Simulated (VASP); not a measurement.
# Fe in VASP: a series of runs

The runs below take Fe through single point, with PBE.

All numbers are computed with VASP 6.6.1; they aren't measurements. Logs are shortened: lines on timing, memory, paths and dates and some standing lists are left out, and cuts for length are marked.

## Step 1: The cell of the first run

The cell holds a slab with vacuum, 1 atom: a = 2.452 Å, b = 2.452 Å, c = 7.000 Å, α = 90.00°, β = 90.00°, γ = 109.47°.

## Step 2: Single point, PBE, collinear spin, ferromagnetic start

Contents of INCAR:

```
SYSTEM = Fe
  PREC = Accurate
  ENCUT = 520
  EDIFF = 1E-6
  ISMEAR = -1
  SIGMA = 0.1
  LREAL = .FALSE.
  LASPH = .TRUE.
  NELM = 150
  ALGO = Normal
  ISIF = 2
  LWAVE = .FALSE.
  LCHARG = .FALSE.
  ISPIN = 2
  MAGMOM = 2.5
  LORBIT = 11
  LMAXMIX = 4
  LDIPOL = .TRUE.
  IDIPOL = 3
  DIPOL = 0.5 0.5 0.500
  GGA = PE
  NBANDS = 14
```

Contents of KPOINTS:

```
Automatic mesh
0
G
  17 17 1
  0 0 0
```

Contents of POSCAR:

```
Fe
1.0
    2.4520239144      0.0000000000      0.0000000000
   -0.8173413048      2.3117903167      0.0000000000
    0.0000000000      0.0000000000      7.0000000000
Fe
1
Direct
    0.0000000000      0.0000000000      0.5000000000
```

Potentials or basis: VASP PAW PBE potentials, release 64 (Fe).

The run is started by

```bash
$ cat potpaw_PBE.64/Fe/POTCAR > POTCAR
$ mpirun -np 1 vasp_std > vasp.out
```

OUTCAR:

```text
SYSTEM = Fe
   PREC = Accurate
   ENCUT = 520
   EDIFF = 1E-6
   ISMEAR = -1
   LREAL = .FALSE.
   LASPH = .TRUE.
   NELM = 150
   ISIF = 2
   ISPIN = 2
   LORBIT = 11
   GGA = PE

 ion  position               nearest neighbor table
   1  0.000  0.000  0.500-

  LATTYP: Found a base centered orthorhombic cell.
 ALAT       =     2.8313533341
 B/A-ratio  =     1.4142135624
 C/A-ratio  =     2.4723159472

  Lattice vectors:

 A1 = (   2.4520239144,   0.0000000000,   0.0000000000)
 A2 = (  -0.8173413048,   2.3117903167,   0.0000000000)
 A3 = (   0.0000000000,   0.0000000000,   7.0000000000)

Analysis of symmetry for initial positions (statically):
=====================================================================
 Subroutine PRICEL returns:
 Original cell was already a primitive cell.

 Routine SETGRP: Setting up the symmetry group for a
 base centered orthorhombic supercell.

 Subroutine GETGRP returns: Found  8 space group operations
 (whereof  8 operations were pure point group operations)
 out of a pool of  8 trial point group operations.

The static configuration has the point symmetry D_2h.

Analysis of symmetry for dynamics (positions and initial velocities):
=====================================================================
 Subroutine PRICEL returns:
 Original cell was already a primitive cell.

 Routine SETGRP: Setting up the symmetry group for a
 base centered orthorhombic supercell.

 Subroutine GETGRP returns: Found  8 space group operations
 (whereof  8 operations were pure point group operations)
 out of a pool of  8 trial point group operations.

The dynamic configuration has the point symmetry D_2h.

Analysis of structural, dynamic, and magnetic symmetry:
=====================================================================
 Subroutine PRICEL returns:
 Original cell was already a primitive cell.

 Routine SETGRP: Setting up the symmetry group for a
 base centered orthorhombic supercell.

 Subroutine GETGRP returns: Found  8 space group operations
 (whereof  8 operations were pure point group operations)
 out of a pool of  8 trial point group operations.

The overall configuration has the point symmetry D_2h.

 Subroutine INISYM returns: Found  8 space group operations
 (whereof  8 operations are pure point group operations),
 and found     1 'primitive' translations

----------------------------------------------------------------------------------------

                                     Primitive cell

  volume of cell :      39.6800

  direct lattice vectors                    reciprocal lattice vectors
     2.452023914  0.000000000  0.000000000     0.407826365  0.144188394  0.000000000
    -0.817341305  2.311790317  0.000000000     0.000000000  0.432565182  0.000000000
     0.000000000  0.000000000  7.000000000     0.000000000  0.000000000  0.142857143

  length of vectors
     2.452023914  2.452023914  7.000000000     0.432565182  0.432565182  0.142857143

  position of ions in fractional coordinates (direct lattice)
     0.000000000  0.000000000  0.500000000

  ion indices of the primitive-cell ions
   primitive index   ion index
                 1           1

----------------------------------------------------------------------------------------

 KPOINTS: Automatic mesh

Automatic generation of k-mesh.
 Grid dimensions read from file:
 generate k-points for:   17   17    1

 Generating k-lattice:

  Cartesian coordinates                     Fractional coordinates (reciprocal lattice)
     0.023989786  0.008481670  0.000000000     0.058823529 -0.000000000  0.000000000
     0.000000000  0.025445011  0.000000000     0.000000000  0.058823529  0.000000000
     0.000000000  0.000000000  0.142857143     0.000000000  0.000000000  1.000000000

  Length of vectors
     0.025445011  0.025445011  0.142857143

  Shift w.r.t. Gamma in fractional coordinates (k-lattice)
     0.000000000  0.000000000  0.000000000

 Subroutine IBZKPT returns following result:
 ===========================================

 Found     81 irreducible k-points:

 Following reciprocal coordinates:
            Coordinates               Weight
  0.000000  0.000000  0.000000      1.000000
  0.058824 -0.000000  0.000000      4.000000
  0.117647  0.000000  0.000000      4.000000
  0.176471 -0.000000  0.000000      4.000000
  0.235294  0.000000  0.000000      4.000000
  0.294118 -0.000000  0.000000      4.000000
[... 16 lines left out ...]
 -0.176471  0.058824  0.000000      4.000000
 -0.117647  0.058824  0.000000      4.000000
 [... further k-points ...]
   k-points           NKPTS =     81   k-points in BZ     NKDIM =     81   number of bands    NBANDS=     14
   number of dos      NEDOS =    301   number of ions     NIONS =      1
   total plane-waves  NPLWV =  17496
   dimension x,y,z NGX =    18 NGY =   18 NGZ =   54
   dimension x,y,z NGXF=    36 NGYF=   36 NGZF=  108
   ions per type =               1
   NGX,Y,Z   is equivalent  to a cutoff of  12.20, 12.20, 12.82 a.u.
   NGXF,Y,Z  is equivalent  to a cutoff of  24.41, 24.41, 25.65 a.u.
 SYSTEM =  Fe
   PREC   = accura    normal or accurate (medium, high low for compatibility)
   ISTART =      0    job   : 0-new  1-cont  2-samecut
   ICHARG =      2    charge: 1-file 2-atom 10-const
   ISPIN  =      2    spin polarized calculation?
   LNONCOLLINEAR =      F non collinear calculations
   LSORBIT =      F    spin-orbit coupling
   LASPH  =      T    aspherical Exc in radial PAW
   ENCUT  =  520.0 eV  38.22 Ry    6.18 a.u.   4.56  4.56 13.02*2*pi/ulx,y,z
   NELM   =    150;   NELMIN=  2; NELMDL= -5     # of ELM steps
   EDIFF  = 0.1E-05   stopping-criterion for ELM
   LREAL  =      F    real-space projection
   EDIFFG = 0.1E-04   stopping-criterion for IOM
   NSW    =      0    number of steps for IOM
   IBRION =     -1    ionic relax: 0-MD 1-quasi-New 2-CG
   NFREE  =      0    steps in history (QN), initial steepest desc. (CG)
   ISIF   =      2    stress and relaxation
   ISYM   =      2    0-nonsym 1-usesym 2-fastsym
   POTIM  = 0.5000    time-step for ionic-motion
   TEBEG  =    0.0;   TEEND  =   0.0 temperature during run
   PSTRESS=    0.0 pullay stress
   NELECT =       8.0000    total number of electrons
   NUPDOWN=      -1.0000    fix difference up-down
   EMIN   =  10.00;   EMAX   =-10.00  energy-range for DOS
   EFERMI =   0.00;   METHOD = LEGACY
   ISMEAR =    -1;   SIGMA  =   0.10  broadening in eV -4-tet -1-fermi 0-gaus
   EFERMI_NEDOS =   21; number of points for ismear=-14 and -15
   IALGO  =     38    algorithm
   IMIX   =      4    mixing-type and parameters
     AMIX     =   0.40;   BMIX     =  1.00
     AMIX_MAG =   1.60;   BMIX_MAG =  1.00
  volume/ion in A,a.u.               =      39.68       267.77
  Fermi-wavevector in a.u.,A,eV,Ry     =   0.959948  1.814039 12.537774  0.921500
  Thomas-Fermi vector in A             =   2.089189
   LORBIT       =     11    0 simple, 1 ext, 2 COOP (PROOUT), +10 PAW based schemes
   GGA     = PE    functional components
   LHFCALC =     F    Hartree Fock is set to
   AEXX    =    0.0000 exact exchange contribution
   IVDW    =     0    specifies the selected vdW correction
   LEPSILON=     F    determine dielectric tensor
   LRPA    =     F    only Hartree local field effects (RPA)
 spin polarized calculation
  energy-cutoff  :      520.00
  volume of cell :       39.68
 maximum number of plane-waves:      1085
   NGX =  9   NGY =  9   NGZ = 27

 number of electron       7.9999995 magnetization       2.9122309

 dipolmoment           0.000000      0.000000     -0.000000 electrons x Angstroem

 Free energy of the ion-electron system (eV)
  ---------------------------------------------------
  ext. energy  EPLUGINS =         0.00000000
  ---------------------------------------------------
  free energy    TOTEN  =        -6.60535800 eV

  energy without entropy =       -6.56115629  energy(sigma->0) =       -6.58325714

 E-fermi :  -1.1588     XC(G=0):  -6.0934

 val. band max:       -1.1702809134   @ k =   0.3529   0.2941   0.0000
 cond. band min:      -1.1570805025   @ k =  -0.1765   0.0588   0.0000
 fundamental gap:      0.0132004109
 Fermi energy:        -1.1587523732

 spin component 1

 k-point     1 :       0.0000    0.0000    0.0000
  band No.  band energies     occupation
      1      -6.9035      1.00000
      2      -4.1233      1.00000
      3      -4.1044      1.00000
      4      -2.6086      1.00000
      5      -2.4967      1.00000
      6      -2.2378      0.99998
      7      -0.9142      0.07977
      8       2.7359      0.00000
      9       9.3862      0.00000
     10      11.1772      0.00000
     11      20.2969      0.00000
     12      22.4527      0.00000
     13      23.9912      0.00000
     14      24.2145      0.00000

 k-point     2 :       0.0588   -0.0000    0.0000
  band No.  band energies     occupation
      1      -6.7947      1.00000
      2      -4.0950      1.00000
      3      -4.0830      1.00000
      4      -2.7156      1.00000
      5      -2.5008      1.00000
      6      -2.2941      0.99999
      7      -0.6917      0.00928
      8       2.8239      0.00000
      9       9.5011      0.00000
     10      11.2485      0.00000
     11      19.4088      0.00000
     12      21.6173      0.00000
     13      23.7167      0.00000
     14      24.4836      0.00000
[... 343 lines left out ...]
      1      -6.0727      1.00000
      2      -3.8846      1.00000
      3      -3.8166      1.00000
      4      -3.2329      1.00000
      5      -2.6564      1.00000
      6      -2.4758      1.00000
      7       0.4339      0.00000
      8       3.4444      0.00000
      9      10.2916      0.00000
     10      11.7397      0.00000
     11      15.6506      0.00000
     12      19.6620      0.00000
     13      22.0132      0.00000
     14      22.7848      0.00000

 k-point    24 :      -0.1176    0.0588    0.0000
  band No.  band energies     occupation
      1      -6.5038      1.00000
      2      -4.0078      1.00000
      3      -3.9230      1.00000
      4      -2.8682      1.00000
      5      -2.6461      1.00000
      6      -2.4981      1.00000
      7      -0.1809      0.00006
      8       3.0600      0.00000
      9       9.8076      0.00000
     10      11.4441      0.00000
     11      18.1300      0.00000
     12      21.4194      0.00000
     13      22.2727      0.00000
     14      24.5260      0.00000

 [... further k-points ...]

 spin component 2

 k-point     1 :       0.0000    0.0000    0.0000
  band No.  band energies     occupation
      1      -6.2713      1.00000
      2      -1.9848      0.99974
      3      -1.4667      0.95602
      4      -0.5308      0.00187
      5       0.3698      0.00000
      6       0.4473      0.00000
      7       0.5627      0.00000
      8       3.1372      0.00000
      9       9.5961      0.00000
     10      11.7192      0.00000
     11      20.4704      0.00000
     12      23.5413      0.00000
     13      24.2897      0.00000
     14      24.7944      0.00000

 k-point     2 :       0.0588   -0.0000    0.0000
  band No.  band energies     occupation
      1      -6.1599      1.00000
      2      -1.9696      0.99970
      3      -1.4208      0.93215
      4      -0.6633      0.00700
      5       0.4401      0.00000
      6       0.4580      0.00000
      7       0.6534      0.00000
      8       3.2174      0.00000
      9       9.7185      0.00000
     10      11.7851      0.00000
     11      19.7699      0.00000
     12      22.5165      0.00000
     13      24.1080      0.00000
     14      24.6071      0.00000
[... 343 lines left out ...]
      1      -5.4029      1.00000
      2      -1.7217      0.99642
      3      -1.1571      0.49582
      4      -1.0988      0.35455
      5       0.2012      0.00000
      6       0.3923      0.00000
      7       1.5640      0.00000
      8       3.7883      0.00000
      9      10.5515      0.00000
     10      12.2504      0.00000
     11      16.3536      0.00000
     12      20.0550      0.00000
     13      22.2590      0.00000
     14      23.3026      0.00000

 k-point    24 :      -0.1176    0.0588    0.0000
  band No.  band energies     occupation
      1      -5.8627      1.00000
      2      -1.7974      0.99832
      3      -1.2940      0.79448
      4      -0.8801      0.05806
      5       0.2442      0.00000
      6       0.3595      0.00000
      7       1.0918      0.00000
      8       3.4344      0.00000
      9      10.0432      0.00000
     10      11.9676      0.00000
     11      18.7148      0.00000
     12      22.0095      0.00000
     13      22.6617      0.00000
     14      24.7607      0.00000

 [... further k-points ...]

------------------------ aborting loop because EDIFF is reached ----------------------------------------

 vacuum level on the upper side and lower side of the slab       (xc-potential included)        -1.683        -1.683

  FORCE on cell =-STRESS in cart. coord.  units (eV):
  Direction    XX          YY          ZZ          XY          YZ          ZX
  --------------------------------------------------------------------------------------
  -------------------------------------------------------------------------------------
  Total       -1.1801256     -1.5288720     -0.0677073     -0.4932019      0.0000000      0.0000000
  in kB      -47.6505206    -61.7320269     -2.7338518    -19.9142572      0.0000000      0.0000000
  external PRESSURE =     -37.3721331 kB  Pullay stress =       0.0000000 kB

 VOLUME and BASIS-vectors are now :
 -----------------------------------------------------------------------------
  energy-cutoff  :      520.00
  volume of cell :       39.68
      direct lattice vectors                 reciprocal lattice vectors
     2.452023914  0.000000000  0.000000000     0.407826365  0.144188394  0.000000000
    -0.817341305  2.311790317  0.000000000     0.000000000  0.432565182  0.000000000
     0.000000000  0.000000000  7.000000000     0.000000000  0.000000000  0.142857143

 POSITION                                       TOTAL-FORCE (eV/Angst)
 -----------------------------------------------------------------------------------
      0.00000      0.00000      3.50000         0.000000      0.000000      0.000000
 -----------------------------------------------------------------------------------
    total drift:                                0.000000      0.000000      0.000000

  FREE ENERGIE OF THE ION-ELECTRON SYSTEM (eV)
  ---------------------------------------------------
  free  energy   TOTEN  =        -6.6053579988 eV

  energy  without entropy=       -6.5611562861  energy(sigma->0) =       -6.58325714

 vacuum level on the upper side and lower side of the slab         1.728         1.728

 total charge

# of ion       s       p       d       tot
------------------------------------------
    1        0.473   0.276   6.156   6.905

 magnetization (x)

# of ion       s       p       d       tot
------------------------------------------
    1        0.020   0.000   2.822   2.843
```

Run time: 36 s. Hardware: 1 thread of Intel Xeon 6975P-C (Granite Rapids), shared host; peak memory 0.2 GiB.

What came out:

```yaml
Free_energy: -6.6054 eV
Net_moment: 2.91 μB per cell
Site_moments: Fe +2.84 μB
Valence_electrons_inside_the_program's_atomic_spheres: Fe 6.91
```

## Step 3: Single point, PBE, collinear spin, ferromagnetic start

Contents of INCAR:

```
PREC = Accurate ; ENCUT = 520
EDIFF = 1E-6 ; ISMEAR = -1
SIGMA = 0.1 ; LREAL = False
LASPH = True ; NELM = 150
ALGO = Normal ; ISIF = 2
LWAVE = False ; LCHARG = False
ISPIN = 2 ; MAGMOM = 2.5
LORBIT = 11 ; LMAXMIX = 4
LDIPOL = True ; IDIPOL = 3
DIPOL = 0.5 0.5 0.500 ; GGA = PE
NBANDS = 14
```

Contents of KPOINTS:

```
regular mesh
0
Gamma
  17 17 1
```

POSCAR is that of step 2.

Potentials or basis: VASP PAW PBE potentials, release 64 (Fe).

The run is started by

```bash
$ cat potpaw_PBE.64/Fe/POTCAR > POTCAR
$ mpirun -np 1 vasp_std > vasp.out
```

Wall time 35 s (1 thread of Intel Xeon 6975P-C (Granite Rapids), shared host); peak memory 0.2 GiB.

Results (log left out):

```
Free energy                                           : -6.6054 eV
Net moment                                            : 2.91 μB per cell
Site moments                                          : Fe +2.84 μB
Valence electrons inside the program's atomic spheres : Fe 6.91
```

Levels at points of the mesh, in eV from the Fermi level:
Spin up:
```
           k point  band 1  band 2  band 3  band 4  band 5  band 6  band 7  band 8  band 9  band 10
(0.00, 0.00, 0.00)   -5.74   -2.96   -2.95   -1.45   -1.34   -1.08    0.24    3.89   10.54    12.34
```
Spin down:
| k point | band 1 | band 2 | band 3 | band 4 | band 5 | band 6 |
| --- | --- | --- | --- | --- | --- | --- |
| (0.00, 0.00, 0.00) | -5.11 | -0.83 | -0.31 | 0.63 | 1.53 | 1.61 |

## Step 4: Single point, PBE, collinear spin, ferromagnetic start

This run uses another cell than the first one, of 90.70 Å³/atom, 2.286 times its volume.

Contents of INCAR:

```
SYSTEM = Fe
ALGO = Normal
DIPOL = 0.5 0.5 0.500
EDIFF = 1E-6
ENCUT = 520
GGA = PE
IDIPOL = 3
ISIF = 2
ISMEAR = -1
ISPIN = 2
LASPH = .TRUE.
LCHARG = .TRUE.
LDIPOL = .TRUE.
LELF = .TRUE.
LMAXMIX = 4
LORBIT = 11
LREAL = .FALSE.
LVACPOTAV = .TRUE.
LVHAR = .TRUE.
LWAVE = .FALSE.
MAGMOM = 2.5
NBANDS = 14
NELM = 150
PREC = Accurate
SIGMA = 0.1
```

Contents of KPOINTS:

```
k-points
0
G
  17 17 1
  0 0 0
```

Changes to POSCAR since step 3:

```diff
@@ -4,3 +4,3 @@
    -0.8173413048      2.3117903167      0.0000000000
-    0.0000000000      0.0000000000      7.0000000000
+    0.0000000000      0.0000000000     16.0000000000
 Fe
```

The run is started by

```bash
$ cat potpaw_PBE.64/Fe/POTCAR > POTCAR
$ mpirun -np 1 vasp_std > vasp.out
```

Wall time 1.9 min (1 thread of Intel Xeon 6975P-C (Granite Rapids), shared host); peak memory 0.32 GiB.

The run converged. Its results:

```
Free energy                                           : -6.5995 eV
Net moment                                            : 2.91 μB per cell
Site moments                                          : Fe +2.85 μB
Valence electrons inside the program's atomic spheres : Fe 6.90
```

Levels at points of the mesh, in eV from the Fermi level:
Spin up:
| k point | band 3 | band 4 | band 5 | band 6 | band 7 | band 8 |
| --- | --- | --- | --- | --- | --- | --- |
| (0.00, 0.00, 0.00) | -2.95 | -1.46 | -1.34 | -1.09 | 0.08 | 4.04 |
Spin down:
```tsv
k point	band 1	band 2	band 3	band 4	band 5	band 6	band 7
(0.00, 0.00, 0.00)	-5.10	-0.82	-0.24	0.42	1.52	1.61	1.71
```

## Step 5: Single point, PBE, collinear spin, ferromagnetic start

This run uses another cell than the first one, of 90.70 Å³/atom, 2.286 times its volume.

Contents of INCAR:

```
  ALGO = Normal
  DIPOL = 0.5 0.5 0.500
  EDIFF = 1E-6
  ENCUT = 520
  GGA = PE
  IDIPOL = 3
  ISIF = 2
  ISMEAR = -1
  ISPIN = 2
  LASPH = T
  LCHARG = F
  LDIPOL = T
  LMAXMIX = 4
  LORBIT = 11
  LREAL = F
  LWAVE = F
  MAGMOM = 2.5
  NBANDS = 14
  NELM = 150
  PREC = Accurate
  SIGMA = 0.1
```

Contents of KPOINTS:

```
k-points
0
Gamma
  17 17 1
```

POSCAR is that of step 4.

The run is started by

```bash
$ cat potpaw_PBE.64/Fe/POTCAR > POTCAR
$ mpirun -np 1 vasp_std > vasp.out
```

Run time: 2 min. Hardware: 1 thread of Intel Xeon 6975P-C (Granite Rapids), shared host; peak memory 0.32 GiB.

It converged, with:

```
Free energy                                           : -6.5995 eV
Net moment                                            : 2.91 μB per cell
Site moments                                          : Fe +2.85 μB
Valence electrons inside the program's atomic spheres : Fe 6.90
```

Levels at points of the mesh, in eV from the Fermi level:
Spin up:
| k point | band 1 | band 2 | band 3 | band 4 | band 5 | band 6 | band 7 | band 8 | band 9 | band 10 |
| --- | --- | --- | --- | --- | --- | --- | --- | --- | --- | --- |
| (0.00, 0.00, 0.00) | -5.74 | -2.96 | -2.95 | -1.46 | -1.34 | -1.09 | 0.08 | 4.04 | 4.82 | 5.22 |
Spin down:
| k point | band 1 | band 2 | band 3 | band 4 | band 5 | band 6 |
| --- | --- | --- | --- | --- | --- | --- |
| (0.00, 0.00, 0.00) | -5.10 | -0.82 | -0.24 | 0.42 | 1.52 | 1.61 |
